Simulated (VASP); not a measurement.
# CaSiI6 (P1) in VASP: single point with PBEsol

Aim: the single point of CaSiI6 with PBEsol.

All numbers are computed with VASP 6.6.1; they aren't measurements. Logs are shortened: lines on timing, memory, paths and dates and some standing lists are left out, and cuts for length are marked.

### Step 1. The cell of the first run

The typed cell holds 8 atoms: a = 7.734 Å, b = 7.065 Å, c = 7.085 Å, α = 59.94°, β = 62.64°, γ = 62.64°.

### Step 2. Single point, PBEsol

The input, INCAR:

```
  PREC = Accurate
  ENCUT = 520
  EDIFF = 1E-6
  ISMEAR = -1
  SIGMA = 0.05
  LREAL = False
  LASPH = True
  NELM = 80
  ALGO = Normal
  ISIF = 2
  LWAVE = False
  LCHARG = False
  GGA = PS
  NBANDS = 38
```

The input, KPOINTS:

```
Automatic mesh
0
Gamma
  4 4 4
```

The input, POSCAR:

```
CaSiI6
1.0
   -0.4449074674      5.4645635574      5.4541903522
    4.9938900419      0.0138726012      4.9982083908
    5.0057281903      5.0143723615      0.0019832565
Ca Si I
1 1 6
Direct
    0.4995301859      0.5020466574      0.5070456155
   -0.0004693512      0.0019649844      0.0070936682
    0.7669341580      0.4035995382      0.0570645814
    0.2321363309      0.6003347532      0.9571305658
    0.2318876062      0.9515997272      0.2250458720
    0.7671786960      0.0524314359      0.7891048101
    0.2320660530      0.2204940140      0.6064462469
    0.7671132184      0.7833858591      0.4077576729
```

Potentials or basis: VASP PAW PBE potentials, release 64 (Ca_sv, Si, I).

Run with:

```console
$ cat potpaw_PBE.64/Ca_sv/POTCAR potpaw_PBE.64/Si/POTCAR potpaw_PBE.64/I/POTCAR > POTCAR
$ mpirun -np 1 vasp_std > vasp.out
```

OUTCAR:

```text
PREC = Accurate
   ENCUT = 520
   EDIFF = 1E-6
   ISMEAR = -1
   LREAL = False
   LASPH = True
   NELM = 80
   ISIF = 2
   GGA = PS

 ion  position               nearest neighbor table
   1  0.500  0.502  0.507-   3 3.12   4 3.12   5 3.12   6 3.13   8 3.13   7 3.13
   2  1.000  0.002  0.007-   4 2.67   3 2.67   8 2.67   7 2.67   6 2.67   5 2.67
   3  0.767  0.404  0.057-   2 2.67   1 3.12
   4  0.232  0.600  0.957-   2 2.67   1 3.12
   5  0.232  0.952  0.225-   2 2.67   1 3.12
   6  0.767  0.052  0.789-   2 2.67   1 3.13
   7  0.232  0.220  0.606-   2 2.67   1 3.13
   8  0.767  0.783  0.408-   2 2.67   1 3.13

  LATTYP: Found a triclinic cell.
 ALAT       =     7.0687625216
 B/A-ratio  =     0.9995377292
 C/A-ratio  =     1.0924977702
 COS(alpha) =     0.0006897847
 COS(beta)  =     0.4589509144
 COS(gamma) =     0.4974278045

  Lattice vectors:

 A1 = (  -0.0118381484,  -5.0004997603,   4.9962251343)
 A2 = (   4.9938900419,   0.0138726012,   4.9982083908)
 A3 = (  -5.4506356577,   0.4501911959,   5.4522070957)

Analysis of symmetry for initial positions (statically):
=====================================================================
 Subroutine PRICEL returns:
 Original cell was already a primitive cell.

 Routine SETGRP: Setting up the symmetry group for a
 triclinic supercell.

 Subroutine GETGRP returns: Found  1 space group operations
 (whereof  1 operations were pure point group operations)
 out of a pool of  2 trial point group operations.

The static configuration has the point symmetry C_1 .

Analysis of symmetry for dynamics (positions and initial velocities):
=====================================================================
 Subroutine PRICEL returns:
 Original cell was already a primitive cell.

 Routine SETGRP: Setting up the symmetry group for a
 triclinic supercell.

 Subroutine GETGRP returns: Found  1 space group operations
 (whereof  1 operations were pure point group operations)
 out of a pool of  2 trial point group operations.

The dynamic configuration has the point symmetry C_1 .

 Subroutine INISYM returns: Found  1 space group operations
 (whereof  1 operations are pure point group operations),
 and found     1 'primitive' translations

----------------------------------------------------------------------------------------

                                     Primitive cell

  volume of cell :     284.0190

  direct lattice vectors                    reciprocal lattice vectors
    -0.444907467  5.464563557  5.454190352    -0.088243579  0.088056683  0.087922936
     4.993890042  0.013872601  4.998208391     0.096255908 -0.096131173  0.104165759
     5.005728190  5.014372362  0.001983256     0.095899804  0.103730280 -0.096104854

  length of vectors
     7.733536702  7.065494839  7.085283962     0.152549505  0.171338576  0.170859259

  position of ions in fractional coordinates (direct lattice)
     0.499530186  0.502046657  0.507045615
     0.999530649  0.001964984  0.007093668
     0.766934158  0.403599538  0.057064581
     0.232136331  0.600334753  0.957130566
     0.231887606  0.951599727  0.225045872
     0.767178696  0.052431436  0.789104810
     0.232066053  0.220494014  0.606446247
     0.767113218  0.783385859  0.407757673

  ion indices of the primitive-cell ions
   primitive index   ion index
                 1           1
                 2           2
                 3           3
                 4           4
                 5           5
                 6           6
                 7           7
                 8           8

----------------------------------------------------------------------------------------

 KPOINTS: Automatic mesh

Automatic generation of k-mesh.
 Grid dimensions read from file:
 generate k-points for:    4    4    4

 Generating k-lattice:

  Cartesian coordinates                     Fractional coordinates (reciprocal lattice)
    -0.022060895  0.022014171  0.021980734     0.250000000 -0.000000000 -0.000000000
     0.024063977 -0.024032793  0.026041440     0.000000000  0.250000000 -0.000000000
     0.023974951  0.025932570 -0.024026213     0.000000000  0.000000000  0.250000000

  Length of vectors
     0.038137376  0.042834644  0.042714815

  Shift w.r.t. Gamma in fractional coordinates (k-lattice)
     0.000000000  0.000000000  0.000000000

 Subroutine IBZKPT returns following result:
 ===========================================

 Found     36 irreducible k-points:

 Following reciprocal coordinates:
            Coordinates               Weight
  0.000000  0.000000  0.000000      1.000000
  0.250000  0.000000 -0.000000      2.000000
  0.500000  0.000000 -0.000000      1.000000
  0.000000  0.250000  0.000000      2.000000
  0.250000  0.250000 -0.000000      2.000000
  0.500000  0.250000 -0.000000      2.000000
[... 16 lines left out ...]
  0.000000 -0.250000  0.250000      2.000000
  0.250000 -0.250000  0.250000      2.000000
 [... further k-points ...]
   k-points           NKPTS =     36   k-points in BZ     NKDIM =     36   number of bands    NBANDS=     38
   number of dos      NEDOS =    301   number of ions     NIONS =      8
   total plane-waves  NPLWV = 174960
   dimension x,y,z NGX =    60 NGY =   54 NGZ =   54
   dimension x,y,z NGXF=   120 NGYF=  108 NGZF=  108
   ions per type =               1   1   6
   NGX,Y,Z   is equivalent  to a cutoff of  12.90, 12.71, 12.67 a.u.
   NGXF,Y,Z  is equivalent  to a cutoff of  25.80, 25.41, 25.34 a.u.
 SYSTEM =  unknown system
   PREC   = accura    normal or accurate (medium, high low for compatibility)
   ISTART =      0    job   : 0-new  1-cont  2-samecut
   ICHARG =      2    charge: 1-file 2-atom 10-const
   ISPIN  =      1    spin polarized calculation?
   LNONCOLLINEAR =      F non collinear calculations
   LSORBIT =      F    spin-orbit coupling
   LASPH  =      T    aspherical Exc in radial PAW
   ENCUT  =  520.0 eV  38.22 Ry    6.18 a.u.  14.38 13.14 13.17*2*pi/ulx,y,z
   NELM   =     80;   NELMIN=  2; NELMDL= -5     # of ELM steps
   EDIFF  = 0.1E-05   stopping-criterion for ELM
   LREAL  =      F    real-space projection
   EDIFFG = 0.1E-04   stopping-criterion for IOM
   NSW    =      0    number of steps for IOM
   IBRION =     -1    ionic relax: 0-MD 1-quasi-New 2-CG
   NFREE  =      0    steps in history (QN), initial steepest desc. (CG)
   ISIF   =      2    stress and relaxation
   ISYM   =      2    0-nonsym 1-usesym 2-fastsym
   POTIM  = 0.5000    time-step for ionic-motion
   TEBEG  =    0.0;   TEEND  =   0.0 temperature during run
   PSTRESS=    0.0 pullay stress
   NELECT =      56.0000    total number of electrons
   NUPDOWN=      -1.0000    fix difference up-down
   EMIN   =  10.00;   EMAX   =-10.00  energy-range for DOS
   EFERMI =   0.00;   METHOD = LEGACY
   ISMEAR =    -1;   SIGMA  =   0.05  broadening in eV -4-tet -1-fermi 0-gaus
   EFERMI_NEDOS =   21; number of points for ismear=-14 and -15
   IALGO  =     38    algorithm
   IMIX   =      4    mixing-type and parameters
     AMIX     =   0.40;   BMIX     =  1.00
     AMIX_MAG =   1.60;   BMIX_MAG =  1.00
  volume/ion in A,a.u.               =      35.50       239.58
  Fermi-wavevector in a.u.,A,eV,Ry     =   0.952844  1.800614 12.352884  0.907911
  Thomas-Fermi vector in A             =   2.081444
   LORBIT       =      0    0 simple, 1 ext, 2 COOP (PROOUT), +10 PAW based schemes
   GGA     = PS    functional components
   LHFCALC =     F    Hartree Fock is set to
   AEXX    =    0.0000 exact exchange contribution
   IVDW    =     0    specifies the selected vdW correction
   LEPSILON=     F    determine dielectric tensor
   LRPA    =     F    only Hartree local field effects (RPA)
 non-spin polarized calculation
  energy-cutoff  :      520.00
  volume of cell :      284.02
 maximum number of plane-waves:      7669
 NGX is ok and might be reduce to    60

 number of electron      56.0000002 magnetization

 Free energy of the ion-electron system (eV)
  ---------------------------------------------------
  ext. energy  EPLUGINS =         0.00000000
  ---------------------------------------------------
  free energy    TOTEN  =       -23.30497913 eV

  energy without entropy =      -23.30477325  energy(sigma->0) =      -23.30487619

 E-fermi :   3.5152     XC(G=0):  -8.6514

 val. band max:        3.2129116897   @ k =   0.0000   0.0000   0.0000
 cond. band min:       3.8780442067   @ k =   0.5000  -0.2500   0.2500
 fundamental gap:      0.6651325170
 Fermi energy:         3.5151910055

 k-point     1 :       0.0000    0.0000    0.0000
  band No.  band energies     occupation
      1     -37.1237      2.00000
      2     -18.2307      2.00000
      3     -18.2297      2.00000
      4     -18.2051      2.00000
      5      -9.9368      2.00000
      6      -8.6786      2.00000
[... 30 lines left out ...]
     37       8.0249      0.00000
     38       8.3626      0.00000

 k-point     2 :       0.2500    0.0000   -0.0000
  band No.  band energies     occupation
      1     -37.1237      2.00000
      2     -18.2307      2.00000
      3     -18.2297      2.00000
      4     -18.2051      2.00000
      5      -9.8599      2.00000
      6      -8.8179      2.00000
[... 30 lines left out ...]
     37       8.2929      0.00000
     38       8.4509      0.00000

 k-point     3 :       0.5000    0.0000   -0.0000
  band No.  band energies     occupation
      1     -37.1237      2.00000
      2     -18.2307      2.00000
      3     -18.2297      2.00000
      4     -18.2052      2.00000
      5      -9.7603      2.00000
      6      -8.9764      2.00000
[... 30 lines left out ...]
     37       8.8926      0.00000
[... 781 lines left out ...]
 k-point    23 :       0.0000   -0.2500    0.2500
  band No.  band energies     occupation
      1     -37.1237      2.00000
      2     -18.2309      2.00000
      3     -18.2298      2.00000
      4     -18.2050      2.00000
      5      -9.6996      2.00000
      6      -8.8483      2.00000
[... 30 lines left out ...]
     37       8.7255      0.00000
     38       8.8660      0.00000

 k-point    24 :       0.2500   -0.2500    0.2500
  band No.  band energies     occupation
      1     -37.1237      2.00000
      2     -18.2309      2.00000
      3     -18.2298      2.00000
      4     -18.2050      2.00000
      5      -9.6678      2.00000
      6      -8.8756      2.00000
[... 30 lines left out ...]
     37       8.6224      0.00000
     38       8.7853      0.00000

 [... further k-points ...]

------------------------ aborting loop because EDIFF is reached ----------------------------------------

  FORCE on cell =-STRESS in cart. coord.  units (eV):
  Direction    XX          YY          ZZ          XY          YZ          ZX
  --------------------------------------------------------------------------------------
  -------------------------------------------------------------------------------------
  Total        0.0941811      0.0725083      0.0966183     -0.0296215      0.0033051     -0.0079066
  in kB        0.5312841      0.4090260      0.5450328     -0.1670975      0.0186446     -0.0446018
  external PRESSURE =       0.4951143 kB  Pullay stress =       0.0000000 kB

 VOLUME and BASIS-vectors are now :
 -----------------------------------------------------------------------------
  energy-cutoff  :      520.00
  volume of cell :      284.02
      direct lattice vectors                 reciprocal lattice vectors
    -0.444907467  5.464563557  5.454190352    -0.088243579  0.088056683  0.087922936
     4.993890042  0.013872601  4.998208391     0.096255908 -0.096131173  0.104165759
     5.005728190  5.014372362  0.001983256     0.095899804  0.103730280 -0.096104854

 POSITION                                       TOTAL-FORCE (eV/Angst)
 -----------------------------------------------------------------------------------
      4.82305      5.27919      5.23487         0.000081      0.000337     -0.000445
     -0.39938      5.49760      5.46147        -0.000251      0.000153      0.000658
      1.95997      4.48270      6.20039        -0.002962     -0.003536      0.005299
      7.68586      6.07626      4.26861         0.002962      0.003122     -0.004930
      5.77553      2.40883      6.02150         0.007204     -0.000268      0.004323
      3.87056      8.14989      4.44797        -0.007334      0.000547     -0.004654
      4.03358      4.31215      2.36901        -0.004506     -0.006896     -0.001568
      5.61197      6.24746      8.10032         0.004806      0.006541      0.001316
 -----------------------------------------------------------------------------------
    total drift:                               -0.000025     -0.000071      0.000202

  FREE ENERGIE OF THE ION-ELECTRON SYSTEM (eV)
  ---------------------------------------------------
  free  energy   TOTEN  =       -23.3049791304 eV

  energy  without entropy=      -23.3047732504  energy(sigma->0) =      -23.30487619
```

It took 10 min on 1 thread of Oxide Virtual Turin-like, shared host; peak memory 0.62 GiB.

What came out:

```
Free energy            : -23.3050 eV
Pressure               : 0.0 GPa
Largest force          : 0.009 eV/Å
Band gap on the k mesh : 0.67 eV (least direct gap 0.71 eV)
```

Forces on the atoms (eV/Å):
```
Ca   0.000  0.000  0.000
Si   0.000  0.000  0.001
I   -0.003 -0.004  0.005
I    0.003  0.003 -0.005
I    0.007  0.000  0.004
I   -0.007  0.001 -0.005
I   -0.005 -0.007 -0.002
I    0.005  0.007  0.001
```

Caveat: semilocal functionals underestimate gaps, and a narrow one can read as zero; the PAW data sets were made with another functional, which shifts forces and pressure a little; spin-orbit coupling is left out, which moves the levels of the heavy elements. A k mesh can miss the band edges.
